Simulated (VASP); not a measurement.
Input of a VASP 6.6.1 run:

File INCAR:

```
  PREC = Accurate
  ENCUT = 600
  EDIFF = 1E-6
  ISMEAR = 0
  SIGMA = 0.2
  LREAL = False
  LASPH = True
  NELM = 120
  ALGO = Normal
  ISIF = 2
  LWAVE = False
  LCHARG = True
  GGA = PE
  LELF = True
  LVHAR = True
  NBANDS = 22
  GGA_COMPAT = False
```

The input KPOINTS:

```
Automatic mesh
0
Gamma
  3 3 5
```

Contents of POSCAR:

```
Al4N3
1.0
    2.8076511375     -4.2169781408      0.0000000000
    2.8076511375      4.2169781408      0.0000000000
    0.0000000000      0.0000000000      2.9058366721
Al N
4 3
Direct
    0.7582272890      0.2417727110      0.5000000000
    0.7340484124      0.7340484124      0.0000000000
    0.2417727110      0.7582272890      0.5000000000
    0.2659515876      0.2659515876      0.0000000000
    0.0000000000      0.5000000000      0.0000000000
    0.0000000000      0.0000000000      0.5000000000
    0.5000000000      0.0000000000      0.0000000000
```

Potentials or basis: VASP PAW PBE potentials, release 64 (Al, N).

The run is started by

```bash
$ cat potpaw_PBE.64/Al/POTCAR potpaw_PBE.64/N/POTCAR > POTCAR
$ mpirun -np 1 vasp_std > vasp.out
```

Task: What does it give for the band gap on the k mesh?

Result: Zero (an odd number of electrons rules out a gap without spin polarisation).

Task: What does it give for the largest force?

Result: 0.076 eV/Å.

Task: What does it give for the pressure?

Result: -0.7 GPa.

Stress tensor (GPa, compression positive):
```
-1.12  0.00  0.00
 0.00 -0.48  0.00
 0.00  0.00 -0.35
```

Caveat: the k points lie up to 0.45 Å⁻¹ apart, too coarse for converged energies and pressures of a metal; an odd number of electrons without spin polarisation forces a metal; a magnetic or distorted state may lie lower.

Timing: the PBE single point behind this (7 atoms in its input) took 20 s (wall time) on one MPI rank of Intel Xeon 8481C. The host was shared with other jobs, which can slow a run.
